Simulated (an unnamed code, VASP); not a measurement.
**PIr2 in VASP and in the unnamed code**

```
P Ir
1.0
     0.00000    2.77874    2.77874
     2.77874    0.00000    2.77874
     2.77874    2.77874    0.00000
P Ir
1 2
Direct
  0.00000 0.00000 0.00000
  0.25000 0.25000 0.25000
  0.75000 0.75000 0.75000
```

Alike in both runs: task electric field gradients; functional r2SCAN; k mesh 13 × 13 × 13; occupations fermi-dirac, width 0.03 eV; no spin polarisation.

```csv
,VASP,unnamed code
version,VASP 6.6.1,unnamed code
potentials or method,"VASP PAW PBE potentials, release 64 (P, Ir)","PAW with the unnamed code's default frozen-core files, scalar-relativistic"
plane-wave cutoff (eV),440,500
valence electrons in the cell,23,39
```

|  | VASP | unnamed code | unnamed code less VASP |
| --- | --- | --- | --- |
| pressure (GPa) | 0.0 | -1.5 | -1.55 |

VASP's potentials were made for PBE, not for r2SCAN. VASP's potentials hold 23 valence electrons a cell and the unnamed code's 39, so a difference there can come from the potentials and not from the codes.

Spin-orbit coupling is off throughout.

Time and hardware:

- unnamed code: 35 s of wall time on 1 thread of an Arm Neoverse V2, started by `dft run input.yaml --threads 1 --pin off --max-ram 4096MiB --backend cpu --events-out ev --progress --plain --runs-dir out`.

Each time is that of a single run on a host shared with other jobs, which can slow it. A time includes anything else that the run computed. The unnamed code was a development build.
